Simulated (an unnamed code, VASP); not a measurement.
## ScGaS in VASP and in the unnamed code

```
Sc Ga S
1.0
     3.70010    0.00000    0.00000
     0.00000    3.70010    0.00000
     0.00000    0.00000    8.00276
Sc Ga S
2 2 2
Cartesian
  1.8500 0.0000 5.5094
  0.0000 1.8500 2.4934
  0.0000 0.0000 0.0000
  1.8500 1.8500 0.0000
  1.8500 0.0000 2.8727
  0.0000 1.8500 5.1301
```

Change from the starting cell: species swapped into the PrTiGe type (P4/nmm, No. 129).

Alike in both runs: functional PBE; k mesh 4 × 4 × 2; occupations gaussian, width 0.1 eV; no spin polarisation.

The unnamed code relaxed the structure, and its values are those at the end. VASP's run is a single point on that final structure, the one shown.

```csv
,VASP,unnamed code
version,VASP 6.6.1,unnamed code
potentials or method,"VASP PAW PBE potentials, release 64 (Sc_sv, Ga_d, S)","scalar-relativistic, plane waves, PAW"
plane-wave cutoff (eV),520,420
valence electrons in the cell,60,60
```

The unnamed code gave:

```
gap on the k mesh at the Fermi level (eV) : none
pressure (GPa)                            : -0.1
rms of the force components (eV/Å)        : 0.007
```

Problem. Estimate VASP's values.

Solution. gap on the k mesh at the Fermi level (eV): none; pressure (GPa): 0.1; rms of the force components (eV/Å): 0.004.

A gap of «none» marks a metal or a gap that the smearing closes.

The k mesh is coarse, so the values compare programs but aren't converged.

Run times:

- unnamed code: 95 s of wall time on 1 thread of an Intel Xeon at 2.5 GHz (Skylake/Cascade Lake), started by `dft run input.yaml --threads 1 --pin off --max-ram 2560MiB --backend cpu --events-out ev --progress --plain --runs-dir out`.

Each run was timed once on a shared host, so it is rough. The unnamed code's time covers its whole relaxation, of 11 steps. The unnamed code was a development build. These times show the scale of the cost.
